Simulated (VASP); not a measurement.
# GaAs: single point with r2SCAN

Crystal: GaAs.

```xyz
2
Lattice="0.0000 2.9050 2.8331 2.9050 0.0000 2.8331 2.9050 2.9050 0.0000" Properties=species:S:1:pos:R:3 pbc="T T T"
Ga    0.0000    0.0000    0.0000
As    1.4525    1.4525    1.4165
```

This cell differs from its parent crystal: biaxial xy strain +2.5%.

| Item | Value |
| --- | --- |
| Program | VASP 6.6.1 |
| Task | single point |
| Functional | r2SCAN |
| Potentials or basis | VASP PAW PBE potentials, release 64 (Ga_d, As_d) |
| Cutoff | 560 eV |
| k mesh | 8 × 8 × 8 |
| Occupations | fermi-dirac, width 0.02 eV |
| Spin | no spin polarisation |
| Dipole correction | no |
| Further INCAR settings | ALGO = Normal; EDIFF = 1e-06; NBANDS = 21 |

| Property | Result |
| --- | --- |
| Pressure | -3.2 GPa |
| Band gap on the k mesh | 0.44 eV |

Stress tensor (GPa, compression positive):
```
-3.70  0.00  0.00
 0.00 -3.70  0.00
 0.00  0.00 -2.11
```

Levels at points of the mesh, in eV from the valence-band top:
```tsv
k point	band 11	band 12	band 13	band 14	band 15	band 16	band 17	band 18
(0.00, 0.00, 0.00)	-12.90	-0.14	-0.14	0.00	0.44	3.89	3.96	3.96
(0.50, 0.00, 0.00)	-11.22	-6.60	-1.29	-1.09	1.08	4.80	4.97	8.11
(0.50, 0.50, 0.00)	-10.46	-6.72	-2.77	-2.77	1.66	1.71	10.31	10.31
(0.50, 0.00, 0.50)	-10.55	-6.87	-2.62	-2.60	1.82	1.95	10.19	10.34
```

Run time: 97 s on 1 thread of Intel(R) Xeon(R) 6975P-C (Granite Rapids), on a shared host, peak memory 0.22 GiB.

Caveat: the cell differs from its parent crystal (biaxial xy strain +2.5%); the cell stands under tension; semilocal functionals underestimate gaps, and a narrow one can read as zero; the PAW data sets were made with another functional, which shifts forces and pressure a little.
